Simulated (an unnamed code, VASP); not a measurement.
**ZnS: VASP beside the unnamed code**

Contents of POSCAR:

```
ZnS
1.0
    3.8230000000      0.0000000000      0.0000000000
   -1.9115000000      3.3108151187      0.0000000000
    0.0000000000      0.0000000000      6.2610000000
Zn S
2 2
Direct
    0.3333333333      0.6666666667      0.0000000000
    0.6666666667      0.3333333333      0.5000000000
    0.3333333333      0.6666666667      0.3750000000
    0.6666666667      0.3333333333      0.8750000000
```

File INCAR.step1:

```
PREC = Accurate ; ENCUT = 600
ISMEAR = 0 ; SIGMA = 0.02
LREAL = F ; LASPH = T
NELM = 80 ; GGA = PE
ALGO = Normal ; EDIFF = 1E-4
LWAVE = T ; LCHARG = F
```

The input INCAR.step2:

```
PREC = Accurate ; ENCUT = 600
EDIFF = 1E-7 ; ISMEAR = 0
SIGMA = 0.02 ; LREAL = F
LASPH = T ; NELM = 80
ALGO = Normal ; ISIF = 3
LWAVE = F ; LCHARG = F
METAGGA = R2SCAN ; LMIXTAU = T
IBRION = 2 ; NSW = 100
EDIFFG = -0.002 ; ISTART = 1
```

Contents of KPOINTS:

```
Automatic mesh
0
Gamma
  9 9 6
```

Input for the unnamed code:

```yaml
crystal:
  lattice:
    - [3.823, 0.0, 0.0]
    - [-1.9115, 3.3108151187, 0.0]
    - [0.0, 0.0, 6.261]
  atoms:
    - { symbol: Zn, position: [0.3333333333, 0.6666666667, 0.0] }
    - { symbol: Zn, position: [0.6666666667, 0.3333333333, 0.5] }
    - { symbol: S, position: [0.3333333333, 0.6666666667, 0.375] }
    - { symbol: S, position: [0.6666666667, 0.3333333333, 0.875] }
basis:
  ecutwfc: 600.0
kpoints:
  mp_grid: { grid: [9, 9, 6] }
hamiltonian:
  xc: r2scan
  pseudopotentials: { kind: paw, paw: { folder: soft_1 } }
scf:
  occupations: { method: gaussian, width: 0.02 }
output:
  forces: true
  stress: true
  eigenvalues: true
relax:
  adjacent_minimum: "off"
  f_tol: 0.002
  max_steps: 80
  cell: { stress_tol: 0.02 }
```

Alike in both runs: task relaxation of cell and atoms; functional r2SCAN; k mesh 9 × 9 × 6; occupations gaussian, width 0.02 eV; no spin polarisation.

```csv
,VASP,unnamed code
version,VASP 6.6.1,unnamed code
potentials or method,"VASP PAW PBE potentials, release 64 (Zn, S)","scalar-relativistic, plane waves, PAW"
plane-wave cutoff (eV),600,600
valence electrons in the cell,36,36
```

The unnamed code gave:

| Quantity | Value |
| --- | --- |
| gap on the k mesh at the Fermi level, each at its own relaxed structure (eV) | 2.77 |
| relaxed volume (Å³/atom) | 19.60 |
| relaxed length of the cell vector where the two differ most in proportion (Å) | 3.807 |

Problem. Which values does VASP return?

Solution. gap on the k mesh at the Fermi level, each at its own relaxed structure (eV): 2.78; relaxed volume (Å³/atom): 19.58; relaxed length of the cell vector where the two differ most in proportion (Å): 3.804.

VASP's potentials were made for PBE, not for r2SCAN.

Cost of the runs:

|  | VASP | unnamed code |
| --- | --- | --- |
| wall time | not given | 101 s |
| run on | 1 core | 4 threads |
| processor | Intel Xeon 6975P-C (Granite Rapids) | AMD EPYC (Zen 3) |
| launch command | `mpirun -np 1 vasp_std > vasp.out` | `dft run input.yaml --threads 4 --pin off --max-ram 10240MiB --backend cpu --events-out ev --progress --plain --runs-dir out` |

Each time is that of a single run on a host shared with other jobs, which can slow it. The unnamed code's time covers its whole relaxation, of 5 steps. The unnamed code was a development build.
